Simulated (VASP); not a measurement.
**InAs: single point with PBE**

Crystal: InAs.

```
In As
1.0
     0.00000    3.05356    3.05356
     3.05356    0.00000    3.05356
     3.05356    3.05356    0.00000
In As
1 1
Cartesian
  4.5803 4.5803 4.5803
  0.0000 0.0000 0.0000
```

* Program: VASP 6.6.1
* Task: single point
* Functional: PBE
* Potentials or basis: VASP PAW PBE potentials, release 64 (In_d, As)
* Cutoff: 500 eV
* k mesh: 6 × 6 × 6
* Occupations: fermi-dirac, width 0.1 eV
* Spin: non-collinear spin, zero start, spin-orbit coupling
* Starting moments: [[0, 0, 0], [0, 0, 0]] μB
* Dipole correction: no
* Further INCAR settings: ALGO = Normal; EDIFF = 1e-06; NBANDS = 30

```json
{
  "Pressure": "2.2 GPa",
  "Net moment": "0.00 μB per cell",
  "Valence electrons inside the program's atomic spheres": "In 11.44; As 2.80"
}
```

Moments on the atoms (μB; x, y, z):
```
In  0.00 0.00 0.00
As  0.00 0.00 0.00
```

Wall time 81 s on 1 thread of Intel Xeon 8481C, with other jobs on the host, peak memory 0.33 GiB.
